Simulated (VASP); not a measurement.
# BeTe (P1) in VASP: a series of runs, part 2 of 2

VASP 6.6.1. Earlier steps stand in the parts before.

### 3 Single point, PBEsol

This run uses another cell than the first one, of 19.96 Å³/atom, 1.026 times its volume.

Input file INCAR:

```
SYSTEM = BeTe
ALGO = Normal ; EDIFF = 1E-6
ENCUT = 520 ; GGA = PS
ISIF = 2 ; ISMEAR = -1
LASPH = .True. ; LCHARG = .False.
LREAL = Auto ; LWAVE = .False.
NBANDS = 46 ; NELM = 60
PREC = Accurate ; SIGMA = 0.19
```

Input file KPOINTS:

```
k-points
0
Gamma
  2 2 2
  0 0 0
```

Input file POSCAR:

```
BeTe
1.0
    0.0000000000      5.4248260000      5.4248260000
    5.4248260000      0.0000000000      5.4248260000
    5.4248260000      5.4248260000      0.0000000000
Be Te
8 8
Direct
   -0.0744728955      0.0210230706      0.0171523474
    0.0767931543     -0.0150732023      0.4921913625
   -0.0205291377      0.4838306335     -0.0410000247
   -0.0383090628      0.5729636305      0.4541395429
    0.4559936116      0.1445624247     -0.0133628249
    0.5066487847      0.0566892837      0.4332108532
    0.4869722089      0.5537992371     -0.0298323854
    0.4269059505      0.4414677079      0.4240975655
    0.2328719852      0.2761032335      0.2453039047
    0.2558451644      0.2337065742      0.7627386574
    0.2752981386      0.7559769659      0.2085780263
    0.2735556864      0.7507840804      0.7184540112
    0.8082798416      0.2318193247      0.2779931559
    0.7418186316      0.2492610823      0.7656682445
    0.7356253454      0.7661717629      0.2612235858
    0.7058232835      0.7529575142      0.7377940786
```

Potentials or basis: VASP PAW PBE potentials, release 64 (Be, Te).

Started as:

```sh
$ cat potpaw_PBE.64/Be/POTCAR potpaw_PBE.64/Te/POTCAR > POTCAR
$ mpirun -np 1 vasp_std > vasp.out
```

OUTCAR:

```text
SYSTEM = BeTe
   EDIFF = 1E-6
   ENCUT = 520
   GGA = PS
   ISIF = 2
   ISMEAR = -1
   LASPH = .True.
   LREAL = Auto
   NELM = 60
   PREC = Accurate

 ion  position               nearest neighbor table
   1  0.926  0.021  0.017-  14 2.38  15 2.43  13 2.72  10 2.98  11 3.00
   2  0.077  0.985  0.492-  12 2.30   9 2.49  13 2.63  11 2.82  14 2.96
   3  0.979  0.484  0.959-  13 2.46  10 2.46  16 2.70   9 2.97
   4  0.962  0.573  0.454-  15 2.28  16 2.55  11 2.74   9 2.77  14 2.99
   5  0.456  0.145  0.987-   9 2.18  14 2.24  10 2.49
   6  0.507  0.057  0.433-   9 2.53  15 2.55  13 2.71  16 2.79  10 2.81  12 2.94
   7  0.487  0.554  0.970-  16 2.28  11 2.40  12 2.54  14 2.79   9 2.89
   8  0.427  0.441  0.424-  11 2.24  10 2.36  13 2.49
   9  0.233  0.276  0.245-   5 2.18   2 2.49   6 2.53   4 2.77   7 2.89   3 2.97  13 3.32
  10  0.256  0.234  0.763-   8 2.36   3 2.46   5 2.49   6 2.81   1 2.98  11 3.55  16 3.59
  11  0.275  0.756  0.209-   8 2.24   7 2.40   4 2.74   2 2.82   1 3.00  16 3.47  10 3.55  13 3.66

  12  0.274  0.751  0.718-   2 2.30   7 2.54   6 2.94  16 3.40  15 3.53
  13  0.808  0.232  0.278-   3 2.46   8 2.49   2 2.63   6 2.71   1 2.72   9 3.32  14 3.58  11 3.66

  14  0.742  0.249  0.766-   5 2.24   1 2.38   7 2.79   2 2.96   4 2.99  13 3.58  16 3.64
  15  0.736  0.766  0.261-   4 2.28   1 2.43   6 2.55  16 3.50  12 3.53
  16  0.706  0.753  0.738-   7 2.28   4 2.55   3 2.70   6 2.79  12 3.40  11 3.47  15 3.50  10 3.59
                            14 3.64

  LATTYP: Found a face centered cubic cell.
 ALAT       =    10.8496520000

  Lattice vectors:

 A1 = (   0.0000000000,   5.4248260000,   5.4248260000)
 A2 = (   5.4248260000,   0.0000000000,   5.4248260000)
 A3 = (   5.4248260000,   5.4248260000,   0.0000000000)

Analysis of symmetry for initial positions (statically):
=====================================================================
 Subroutine PRICEL returns:
 Original cell was already a primitive cell.

 Routine SETGRP: Setting up the symmetry group for a
 face centered cubic supercell.
[... 154 lines left out ...]
   LORBIT       =      0    0 simple, 1 ext, 2 COOP (PROOUT), +10 PAW based schemes
   GGA     = PS    functional components
   LHFCALC =     F    Hartree Fock is set to
   AEXX    =    0.0000 exact exchange contribution
   IVDW    =     0    specifies the selected vdW correction
   LEPSILON=     F    determine dielectric tensor
   LRPA    =     F    only Hartree local field effects (RPA)
 non-spin polarized calculation
  energy-cutoff  :      520.00
  volume of cell :      319.29
 maximum number of plane-waves:      8646
 NGX is ok and might be reduce to    60
   NGX = 29   NGY = 29   NGZ = 29

 number of electron      64.0000000 magnetization

 Free energy of the ion-electron system (eV)
  ---------------------------------------------------
  ext. energy  EPLUGINS =         0.00000000
  ---------------------------------------------------
  free energy    TOTEN  =       -55.98469765 eV

  energy without entropy =      -55.50079566  energy(sigma->0) =      -55.74274665

 E-fermi :   6.9373     XC(G=0):  -9.8207

 val. band max:        6.8844612681   @ k =   0.0000   0.0000   0.0000
 cond. band min:       7.0651905236   @ k =   0.0000   0.5000   0.0000
 fundamental gap:      0.1807292554
 Fermi energy:         6.9373260613

 k-point     1 :       0.0000    0.0000    0.0000
  band No.  band energies     occupation
      1      -6.6520      2.00000
      2      -5.0766      2.00000
      3      -4.8144      2.00000
      4      -4.8009      2.00000
      5      -4.7391      2.00000
      6      -4.0793      2.00000
[... 365 lines left out ...]
     43      10.4685      0.00000
     44      10.7671      0.00000
 [bands above 44 left out]

------------------------ aborting loop because EDIFF is reached ----------------------------------------

  FORCE on cell =-STRESS in cart. coord.  units (eV):
  Direction    XX          YY          ZZ          XY          YZ          ZX
  --------------------------------------------------------------------------------------
  -------------------------------------------------------------------------------------
  Total        4.4676972      9.8363895      8.2731161      1.6222309      1.1285681     -0.2021346
  in kB       22.4185171     49.3581492     41.5137787      8.1402137      5.6630567     -1.0142940
  external PRESSURE =      37.7634817 kB  Pullay stress =       0.0000000 kB

 VOLUME and BASIS-vectors are now :
 -----------------------------------------------------------------------------
  energy-cutoff  :      520.00
  volume of cell :      319.29
      direct lattice vectors                 reciprocal lattice vectors
     0.000000000  5.424826000  5.424826000    -0.092168855  0.092168855  0.092168855
     5.424826000  0.000000000  5.424826000     0.092168855 -0.092168855  0.092168855
     5.424826000  5.424826000  0.000000000     0.092168855  0.092168855 -0.092168855

 POSITION                                       TOTAL-FORCE (eV/Angst)
 -----------------------------------------------------------------------------------
      0.20710      5.11387      5.13487        -0.014960      0.153386     -0.025414
      8.01311      3.08664      5.75965         0.229057     -0.778396      0.121691
      7.82711     10.51587      7.93816         0.193079     -0.728405      0.451656
      5.57186      7.68063      8.32523         0.453055      0.628293      0.292720
      6.13656      7.82602      3.25791        -1.721474     -0.707090     -0.501163
      2.65762      5.09858      3.05601        -0.289958      0.180575     -0.244057
[... 8 lines left out ...]
      5.57344      5.40773      8.14699        -0.190753     -1.177222      0.467076
      8.08707      7.83137      7.91363        -0.711700      1.529435      1.545864
 -----------------------------------------------------------------------------------
    total drift:                               -0.005439      0.001722     -0.008648

  FREE ENERGIE OF THE ION-ELECTRON SYSTEM (eV)
  ---------------------------------------------------
  free  energy   TOTEN  =       -55.9846976471 eV

  energy  without entropy=      -55.5007956562  energy(sigma->0) =      -55.74274665
```

Run time: 4.9 min. Hardware: 1 thread of Intel Xeon Platinum 8259CL at 2.50GHz (Skylake/Cascade Lake), shared host; peak memory 0.49 GiB.

What came out:

```
Free energy   : -55.9847 eV
Pressure      : 3.8 GPa
Largest force : 2.288 eV/Å
```

Forces in eV/Å, atoms in the order of the input:
```
Be  -0.015  0.153 -0.025
Be   0.229 -0.778  0.122
Be   0.193 -0.728  0.452
Be   0.453  0.628  0.293
Be  -1.721 -0.707 -0.501
Be  -0.290  0.181 -0.244
Be  -0.600 -0.413 -0.537
Be  -0.536  0.944 -0.279
Te   1.871  1.062 -0.007
Te   0.490 -0.081 -0.080
Te   0.843 -0.327 -0.610
Te   0.182 -0.497 -0.924
Te  -0.188 -0.462 -0.641
Te  -0.007  0.674  0.971
Te  -0.191 -1.177  0.467
Te  -0.712  1.529  1.546
```

Stress tensor (GPa, compression positive):
```
 2.24  0.81 -0.10
 0.81  4.94  0.57
-0.10  0.57  4.15
```

Caveat: the k points lie up to 0.50 Å⁻¹ apart; the PAW data sets were made with another functional, which shifts forces and pressure a little; spin-orbit coupling is left out, which moves the levels of the heavy elements.

### 4 Single point, PBEsol

This run uses another cell than the first one, of 20.60 Å³/atom, 1.059 times its volume.

Input file INCAR:

```
PREC     = Accurate       # precision mode
ENCUT    = 520            # plane-wave cutoff, eV
EDIFF    = 1E-6           # SCF threshold, eV
ISMEAR   = -1             # smearing method
SIGMA    = 0.19           # smearing width, eV
LREAL    = Auto         
LASPH    = T              # aspherical terms in the spheres
NELM     = 60             # most SCF steps
ALGO     = Normal         # electronic algorithm
ISIF     = 2              # what is computed and relaxed
LWAVE    = F              # write WAVECAR
LCHARG   = F              # write CHGCAR
GGA      = PS             # functional
NBANDS   = 46             # bands
```

Input file KPOINTS:

```
regular mesh
0
Gamma
  2 2 2
```

Input file POSCAR:

```
BeTe
1.0
    0.0000000000      5.4829630000      5.4829630000
    5.4829630000      0.0000000000      5.4829630000
    5.4829630000      5.4829630000      0.0000000000
Be Te
8 8
Direct
   -0.0531144383     -0.0255776849      0.0233290832
    0.0672418362     -0.0284135603      0.4874157458
   -0.0662624388      0.4405525808     -0.0555180657
   -0.0405881820      0.6256647181      0.4369304517
    0.4270647094      0.1247962096     -0.0202091460
    0.4478435291      0.1329280354      0.4479846937
    0.5597864695      0.4426693195     -0.0255840683
    0.4403004361      0.4143006254      0.4272965183
    0.2221577093      0.2933403891      0.2536000152
    0.2540863398      0.2305671222      0.7737466038
    0.2774886498      0.7643644504      0.2014429060
    0.2836520144      0.7370400822      0.7071637179
    0.8357456543      0.2014045143      0.3017068508
    0.7506735865      0.2449400990      0.7632521868
    0.7404252956      0.7653331784      0.2445240831
    0.7013186119      0.7411122417      0.7444217661
```

Started as:

```sh
$ cat potpaw_PBE.64/Be/POTCAR potpaw_PBE.64/Te/POTCAR > POTCAR
$ mpirun -np 1 vasp_std > vasp.out
```

It took 5 min on 1 thread of Intel Xeon Platinum 8259CL at 2.50GHz (Skylake/Cascade Lake), shared host; peak memory 0.5 GiB.

It converged, with:

```yaml
Free_energy: -55.0713 eV
Pressure: 2.6 GPa
Largest_force: 2.581 eV/Å
```

Forces in eV/Å, atoms in the order of the input:
```
Be  -0.302 -0.202  0.587
Be  -0.543  1.074  0.320
Be   0.625 -0.507  0.072
Be  -0.025  0.039  0.190
Be   0.254  2.115  0.733
Be  -1.318  0.616 -0.768
Be   1.124 -0.401  0.076
Be   0.145 -0.267  1.069
Te   0.014  0.375  0.629
Te  -0.515 -1.714 -0.123
Te   0.426  0.702 -0.716
Te   0.510 -1.044 -0.152
Te   0.420 -2.379 -0.906
Te  -0.679  0.809 -0.830
Te   0.283 -0.633 -0.460
Te  -0.418  1.417  0.281
```

Stress tensor (GPa, compression positive):
```
1.29 0.64 1.45
0.64 5.25 1.26
1.45 1.26 1.31
```

Levels at points of the mesh, in eV from the Fermi level:
| k point | band 28 | band 29 | band 30 | band 31 | band 32 | band 33 | band 34 | band 35 | band 36 | band 37 |
| --- | --- | --- | --- | --- | --- | --- | --- | --- | --- | --- |
| (0.00, 0.00, 0.00) | -0.96 | -0.75 | -0.63 | -0.44 | -0.16 | -0.06 | 0.18 | 0.57 | 0.68 | 1.35 |
| (0.50, 0.00, 0.00) | -1.58 | -1.01 | -0.72 | -0.54 | -0.30 | 0.37 | 0.74 | 0.79 | 1.03 | 1.36 |
| (0.00, 0.50, 0.00) | -1.56 | -1.31 | -1.08 | -0.33 | -0.15 | 0.06 | 0.48 | 0.95 | 1.04 | 1.33 |
| (0.00, 0.00, 0.50) | -1.50 | -1.27 | -0.66 | -0.54 | -0.13 | -0.05 | 0.82 | 0.89 | 1.11 | 1.30 |
| (0.50, 0.50, 0.50) | -1.58 | -1.50 | -0.83 | -0.53 | -0.12 | 0.52 | 0.66 | 0.71 | 1.19 | 1.29 |
| (0.50, 0.50, 0.00) | -1.60 | -1.16 | -0.88 | -0.84 | -0.51 | 0.85 | 1.00 | 1.16 | 1.32 | 1.77 |
| (0.00, 0.50, 0.50) | -1.92 | -1.22 | -1.03 | -0.81 | -0.44 | 0.36 | 0.92 | 1.33 | 1.68 | 1.91 |
| (0.50, 0.00, 0.50) | -1.33 | -1.26 | -0.99 | -0.50 | -0.24 | 0.57 | 1.01 | 1.27 | 1.59 | 1.72 |

Caveat: the k points lie up to 0.50 Å⁻¹ apart; the PAW data sets were made with another functional, which shifts forces and pressure a little; spin-orbit coupling is left out, which moves the levels of the heavy elements.

### 5 The runs side by side

| cell | pressure (GPa) | largest force (eV/Å) |
| --- | --- | --- |
| a = 7.607 Å, angles 60.0°, 16 atoms | 4.4 | 2.61 |
| a = 7.672 Å, angles 60.0°, 16 atoms | 3.8 | 2.29 |
| a = 7.754 Å, angles 60.0°, 16 atoms | 2.6 | 2.58 |

Alike in all rows: task single point; level PBEsol; potentials or basis VASP PAW PBE potentials, release 64 (Be, Te); no spin polarisation; k mesh 2 × 2 × 2; cutoff (eV) 520; smearing fermi-dirac 0.19 eV.

Caveats: all runs use coarse meshes; the PAW data sets were made with another functional, which shifts forces and pressure a little; spin-orbit coupling is left out, which moves the levels of the heavy elements.

Total energies depend on the potentials used, so only differences within one code and one set of settings carry meaning.
